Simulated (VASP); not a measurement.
**Cu: single point with r2SCAN**

The system is Cu.

```xyz
1
Lattice="0.0000 1.7877 1.7877 1.7877 0.0000 1.7877 1.7877 1.7877 0.0000" Properties=species:S:1:pos:R:3 pbc="T T T"
Cu    0.0000    0.0000    0.0000
```

| Property | Result |
| --- | --- |
| Program | VASP 6.6.1 |
| Task | single point |
| Functional | r2SCAN |
| Potentials or basis | VASP PAW PBE potentials, release 64 (Cu) |
| Cutoff | 660 eV |
| k mesh | 8 × 8 × 8 |
| Occupations | fermi-dirac, width 0.05 eV |
| Spin | no spin polarisation |
| Dipole correction | no |
| Further INCAR settings | ALGO = Normal; EDIFF = 1e-06; NBANDS = 12 |

```
Pressure               : 1.5 GPa
Band gap on the k mesh : zero (an odd number of electrons rules out a gap without spin polarisation)
```

Levels at points of the mesh, in eV from the Fermi level:
```tsv
k point	band 3	band 4	band 5	band 6	band 7	band 8	band 9	band 10
(0.00, 0.00, 0.00)	-3.17	-3.17	-2.31	-2.31	23.72	27.01	27.01	27.01
(0.50, 0.00, 0.00)	-3.22	-1.69	-1.69	-1.08	4.21	22.21	23.74	23.74
(0.50, 0.50, 0.00)	-1.73	-1.53	-1.53	1.63	7.73	14.09	14.09	18.54
```

Wall time 21 s on 1 thread of Intel Xeon 8481C, on a shared host, peak memory 0.14 GiB.

Caveat: the k points lie up to 0.38 Å⁻¹ apart, too coarse for converged energies and pressures of a metal; the PAW data sets were made with another functional, which shifts forces and pressure a little.
